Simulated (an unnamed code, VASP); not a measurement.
# Ta in VASP and in the unnamed code

```
CELL_PARAMETERS angstrom
-1.64773 1.64773 1.64773
1.64773 -1.64773 1.64773
1.64773 1.64773 -1.64773
ATOMIC_POSITIONS crystal
Ta 0.00000 0.00000 0.00000
```

Alike in both runs: functional r2SCAN; dispersion rVV10; k mesh 12 × 12 × 12; occupations fermi-dirac, width 0.1 eV; no spin polarisation.

The unnamed code relaxed the structure, and its values are those at the end. VASP's run is a single point on that final structure, the one shown.

|  | VASP | unnamed code |
| --- | --- | --- |
| version | VASP 6.6.1 | unnamed code |
| potentials or method | VASP PAW PBE potentials, release 64 (Ta_pv), cutoff 550 eV | plane waves, PAW |
| valence electrons in the cell | 11 | 13 |

The unnamed code gave:

| Property | Result |
| --- | --- |
| pressure (GPa) | 0.0 |

Problem. Estimate VASP's values.

Solution. Pressure (GPa): 1.4.

VASP's potentials were made for PBE, not for r2SCAN. VASP's potentials hold 11 valence electrons a cell and the unnamed code's 13, so a difference there can come from the potentials and not from the codes. The unnamed code's warnings: stress scf threshold loose.

Spin-orbit coupling is off throughout.

Run times:

|  | VASP | unnamed code |
| --- | --- | --- |
| wall time | not given | 11 s |
| run on | 1 core | 1 thread |
| processor | Intel Xeon 8259CL | Arm Neoverse V1 |
| launch command | `mpirun -np 1 vasp_std > vasp.out` | not recorded |

Each time is that of a single run on a shared host, so it is rough. The unnamed code's time covers its whole relaxation, of 4 steps. The unnamed code was a development build. These times show the scale of the cost.
